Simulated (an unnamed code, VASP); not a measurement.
## Two plane-wave programs on SiO2

```
Si O
1.0
    -3.56095    3.56095    8.88505
     3.56095   -3.56095    8.88505
     3.56095    3.56095   -8.88505
Si O
8 16
Direct
  0.43413 0.21450 0.21962
  0.96450 0.24488 0.28038
  0.96450 0.68413 0.71962
  0.31587 0.03550 0.28038
  0.75512 0.03550 0.71962
  0.99488 0.21450 0.78038
  0.78550 0.00512 0.21962
  0.78550 0.56587 0.78038
  0.23405 0.23405 0.00000
  0.98405 0.48405 0.50000
  0.51595 0.01595 0.50000
  0.76595 0.76595 0.00000
  0.56433 0.06433 0.12866
  0.81433 0.18567 0.00000
  0.18567 0.81433 0.00000
  0.93567 0.43567 0.87134
  0.18567 0.18567 0.37134
  0.93567 0.06433 0.50000
  0.56433 0.43567 0.50000
  0.81433 0.81433 0.62866
  0.37500 0.12500 0.25000
  0.87500 0.12500 0.25000
  0.87500 0.62500 0.75000
  0.87500 0.12500 0.75000
```

Alike in both runs: task electric field gradients; functional LDA; k mesh 4 × 4 × 4; occupations fermi-dirac, width 0.02 eV; no spin polarisation.

```csv
,VASP,unnamed code
version,VASP 6.6.1,unnamed code
potentials or method,"VASP PAW LDA potentials, release 64 (Si, O)","plane-wave PAW, scalar-relativistic"
plane-wave cutoff (eV),520,420
valence electrons in the cell,128,128
```

```csv
,VASP,unnamed code,unnamed code less VASP
gap on the k mesh at the Fermi level (eV),5.67,5.67,+0.002
pressure (GPa),-0.8,-0.8,-0.06
rms of the force components (eV/Å),0.021,0.028,+0.0063
size of Vzz on the site where it differs most (V/Å²),93.1,101.8,+8.73
```

The unnamed code warns that its potentials were made for another functional, while VASP's fit it. LDA's correlation is that of Perdew and Zunger in VASP and of Perdew and Wang (1992) in the unnamed code. Atom by atom the forces differ by 0.013 eV/Å (rms over components).

Cost of the runs:

- unnamed code: 59 s of wall time on 1 thread of an Intel Xeon Platinum 8259CL (Skylake/Cascade Lake), started by `dft run input.yaml --threads 1 --pin off --max-ram 3072MiB --backend cpu --events-out ev --progress --plain --runs-dir out`.

Each time is that of a single run on a shared host, so it is rough. A time includes anything else that the run computed. The unnamed code was a development build. These times show the scale of the cost.
